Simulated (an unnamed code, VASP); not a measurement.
# W in VASP and in the unnamed code

```xyz
1
Lattice="0.0000 2.0734 1.9693 2.0734 0.0000 1.9693 2.0734 2.0734 0.0000" Properties=species:S:1:pos:R:3 pbc="T T T"
W     0.0000    0.0000    0.0000
```

Alike in both runs: task single point; functional LDA; k mesh 22 × 22 × 22; occupations gaussian, width 0.15 eV; no spin polarisation.

|  | VASP | unnamed code |
| --- | --- | --- |
| version | VASP 6.6.1 | unnamed code |
| potentials or method | VASP PAW LDA potentials, release 64 (W_sv) | scalar-relativistic, plane waves, PAW |
| plane-wave cutoff (eV) | 520 | 420 |
| valence electrons in the cell | 14 | 14 |

```tsv
	VASP	unnamed code	unnamed code less VASP
gap on the k mesh at the Fermi level (eV)	none	none	-
pressure (GPa)	-19.5	-20.7	-1.23
traceless stress, the component that is largest in VASP (GPa)	-9.38	-9.39	-0.008
```

The unnamed code warns that its potentials were made for another functional, while VASP's fit it. LDA's correlation is that of Perdew and Zunger in VASP and of Perdew and Wang (1992) in the unnamed code. A gap of «none» marks a metal or a gap that the smearing closes.

Neither program's run includes spin-orbit coupling.

Time and hardware:

- unnamed code: 2.9 s of wall time on 1 thread of an AMD EPYC 9R45 (Zen 5), started by `dft run input.yaml --threads 1 --pin off --max-ram 2048MiB --backend cpu --events-out ev --progress --plain --runs-dir out`.

Each time is that of a single run on a shared host, so it is rough. A run may also have computed things that aren't shown. The unnamed code was a development build. These times show the scale of the cost.
